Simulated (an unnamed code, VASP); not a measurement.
**Two plane-wave programs on V2O5**

```xyz
7
Lattice="5.5172 -1.4284 0.1702 5.5172 1.4284 0.1702 -0.4901 0.0000 5.8914" Properties=species:S:1:pos:R:3 pbc="T T T"
V     1.4099    0.0000    2.2868
V     9.1343    0.0000    3.9450
O    -0.2451    0.0000    2.9457
O     6.7593    0.0000    1.4073
O     3.7849    0.0000    4.8245
O     3.2404    0.0000    2.3682
O     7.3038    0.0000    3.8635
```

Alike in both runs: functional PBEsol; k mesh 10 × 10 × 6; occupations gaussian, width 0.02 eV; no spin polarisation.

The unnamed code relaxed the structure, and its values are those at the end. VASP's run is a single point on that final structure, the one shown.

|  | VASP | unnamed code |
| --- | --- | --- |
| version | VASP 6.6.1 | unnamed code |
| potentials or method | VASP PAW PBE potentials, release 64 (V_sv, O) | scalar-relativistic, plane waves, PAW |
| plane-wave cutoff (eV) | 520 | 420 |
| valence electrons in the cell | 56 | 56 |

```tsv
	VASP	unnamed code	unnamed code less VASP
gap on the k mesh at the Fermi level (eV)	1.44	1.45	+0.010
least direct gap on the mesh (eV)	1.55	1.56	+0.011
pressure (GPa)	0.8	0.0	-0.80
rms of the force components (eV/Å)	0.045	0.001	-0.0443
```

VASP's potentials were made for PBE, not for PBEsol. The functional is the same, so the differences come from potentials, cutoffs and numerics.

Cost of the runs:

|  | unnamed code | VASP |
| --- | --- | --- |
| wall time | 39 s | not given |
| run on | 2 threads | 2 cores (one MPI rank each) |
| processor | Intel Xeon Platinum 8375C (Ice Lake) | Intel Xeon 6975P-C (Granite Rapids) |
| launch command | `dft run input.yaml --threads 2 --pin off --max-ram 5120MiB --backend cpu --events-out ev --progress --plain --runs-dir out` | `mpirun -np 2 vasp_std > vasp.out` |

Each time is that of a single run on a host shared with other jobs, which can slow it. The unnamed code's time covers its whole relaxation, of 2 steps. The unnamed code was a development build.
